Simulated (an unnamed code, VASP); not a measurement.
## SiO2 in VASP and in the unnamed code

The input INCAR:

```
PREC = Accurate
ENCUT = 520
EDIFF = 1E-6
ISMEAR = 0
SIGMA = 0.05
LREAL = False
LASPH = True
NELM = 80
ALGO = Normal
ISIF = 2
LWAVE = False
LCHARG = True
GGA = PE
LELF = True
LVHAR = True
NBANDS = 25
```

Contents of KPOINTS:

```
regular mesh
0
Gamma
  6 6 8
```

Contents of POSCAR:

```
SiO2
1.0
    4.2361165246      0.0000000000      0.0000000000
    0.0000000000      4.2784776898      0.0000000000
    0.0000000000      0.0000000000      2.6904781099
Si O
2 4
Direct
    0.5000000000      0.5000000000      0.5000000000
    0.0000000000      0.0000000000      0.0000000000
    0.6930152168      0.6930152168      0.0000000000
    0.1930152168      0.8069847832      0.5000000000
    0.3069847832      0.3069847832      0.0000000000
    0.8069847832      0.1930152168      0.5000000000
```

Input for the unnamed code:

```yaml
crystal:
  lattice:
    - [4.2361165246, 0.0, 0.0]
    - [0.0, 4.2784776898, 0.0]
    - [0.0, 0.0, 2.6904781099]
  atoms:
    - { symbol: Si, position: [0.5, 0.5, 0.5] }
    - { symbol: Si, position: [0.0, 0.0, 0.0] }
    - { symbol: O, position: [0.6930152168, 0.6930152168, 0.0] }
    - { symbol: O, position: [0.1930152168, 0.8069847832, 0.5] }
    - { symbol: O, position: [0.3069847832, 0.3069847832, 0.0] }
    - { symbol: O, position: [0.8069847832, 0.1930152168, 0.5] }
basis:
  ecutwfc: 420
kpoints:
  mp_grid: { grid: [6, 6, 8] }
hamiltonian:
  xc: pbe
scf:
  occupations: { method: gaussian, width: 0.05 }
output:
  forces: true
  stress: true
  eigenvalues: true
```

Change from the starting cell: strain +0.0100 x Voigt [0, 1, 0, 0, 0, 0], atoms carried along.

Alike in both runs: task single point; functional PBE; k mesh 6 × 6 × 8; occupations gaussian, width 0.05 eV; no spin polarisation.

|  | VASP | unnamed code |
| --- | --- | --- |
| version | VASP 6.6.1 | unnamed code |
| potentials or method | VASP PAW PBE potentials, release 64 (Si, O) | scalar-relativistic, plane waves, PAW |
| plane-wave cutoff (eV) | 520 | 420 |
| valence electrons in the cell | 32 | 32 |

```tsv
	VASP	unnamed code	unnamed code less VASP
gap on the k mesh at the Fermi level (eV)	4.87	4.89	+0.016
least direct gap on the mesh (eV)	4.87	4.89	+0.016
pressure (GPa)	-2.5	-2.7	-0.13
traceless stress, the component that is largest in VASP (GPa)	-2.29	-2.07	+0.218
rms of the force components (eV/Å)	0.044	0.053	+0.0085
```

Atom by atom the forces differ by 0.009 eV/Å (rms over components).

Cost of the runs:

|  | VASP | unnamed code |
| --- | --- | --- |
| wall time | not given | 11 s |
| run on | 1 core | 1 thread |
| processor | Intel Xeon Platinum 8259CL (Skylake/Cascade Lake) | AMD EPYC 7571 |
| launch command | `mpirun -np 1 vasp_std > vasp.out` | `dft run input.yaml --threads 1 --pin off --max-ram 2560MiB --backend cpu --events-out ev --progress --plain --runs-dir out` |

Each time is that of a single run on a shared host, so it is rough. A time includes anything else that the run computed. The unnamed code was a development build. These times show the scale of the cost.
